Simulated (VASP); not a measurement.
Write the native input for VASP 6.6.1 that does the following.

- Task: single point
- Functional: PBE
- Potentials or basis: VASP PAW PBE potentials, release 64 (Ti_sv, O, S)
- Cutoff: 520 eV
- k mesh: 12 × 12 × 1
- Occupations: gaussian, width 0.01 eV
- Spin: no spin polarisation
- Dipole correction: yes
- Further INCAR settings: ALGO = Normal; EDIFF = 1e-06; NBANDS = 19; NELMDL = -8

The structure of TiSO lies in POSCAR:

```
TiSO
1.0
    3.0848127682      0.0000000000      0.0000000000
   -1.5424063841      2.6715262232      0.0000000000
    0.0000000000      0.0000000000     29.9635167208
Ti O S
1 1 1
Direct
    0.3333333333      0.6666666667      0.3089729230
    0.6666666667      0.3333333333      0.3391070679
    0.6666666667      0.3333333333      0.2530158402
```

One way to write it, as run:

INCAR

```
SYSTEM = TiSO
PREC = Accurate ; ENCUT = 520
EDIFF = 1E-6 ; ISMEAR = 0
SIGMA = 0.01 ; LREAL = .False.
LASPH = .True. ; NELM = 120
ALGO = Normal ; ISIF = 2
LWAVE = .False. ; LCHARG = .False.
LDIPOL = .True. ; IDIPOL = 3
DIPOL = 0.5 0.5 0.300 ; GGA = PE
NBANDS = 19 ; GGA_COMPAT = .False.
NELMDL = -8
```

KPOINTS

```
Automatic mesh
0
Gamma
  12 12 1
  0 0 0
```

Potentials or basis: VASP PAW PBE potentials, release 64 (Ti_sv, O, S).

Launch:

```sh
$ cat potpaw_PBE.64/Ti_sv/POTCAR potpaw_PBE.64/O/POTCAR potpaw_PBE.64/S/POTCAR > POTCAR
$ mpirun -np 1 vasp_std > vasp.out
```

It gave:

```yaml
Largest_force: 0.252 eV/Å
Band_gap_on_the_k_mesh: 0.66 eV (least direct gap 1.46 eV)
```

Caveat: semilocal functionals underestimate gaps, and a narrow one can read as zero.

Run time: 2.9 min on 1 thread of AMD EPYC 7R13 Processor (Zen 3) (shared host), peak memory 0.34 GiB.
